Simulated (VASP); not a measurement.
Input of a VASP 6.6.1 run:

Contents of INCAR:

```
SYSTEM = TiNi
PREC = Accurate
ENCUT = 600
EDIFF = 1E-6
ISMEAR = -1
SIGMA = 0.08
LREAL = .False.
LASPH = .True.
NELM = 200
ALGO = Normal
ISIF = 2
LWAVE = .False.
LCHARG = .False.
ISPIN = 2
MAGMOM = 1.6 1.6
LORBIT = 11
NUPDOWN = 3.2
LMAXMIX = 4
NBANDS = 22
GGA_COMPAT = .False.
```

File KPOINTS:

```
Automatic mesh
0
Gamma
  12 12 9
  0 0 0
```

POSCAR

```
TiNi
1.0
    2.7358030000      0.0000000000      0.0000000000
    0.0000000000      2.7358030000      0.0000000000
    0.0000000000      0.0000000000      3.5814100000
Ti Ni
1 1
Direct
    0.5000000000      0.5000000000      0.5000000000
    0.0000000000      0.0000000000      0.0000000000
```

Potentials or basis: VASP PAW LDA potentials, release 64 (Ti_sv, Ni).

The run is started by

```console
$ cat potpaw_LDA.64/Ti_sv/POTCAR potpaw_LDA.64/Ni/POTCAR > POTCAR
$ mpirun -np 1 vasp_std > vasp.out
```

(1) What does it give for the pressure?

Results:

(1) 2.1 GPa.

Caveat: the total moment is fixed, so each spin has its own Fermi level and the state may be an excited one.

Timing: the LDA single point behind this (2 atoms in its input) took 3.1 min of wall time on one MPI rank of virtual AMD Turin. The host was shared with other jobs.
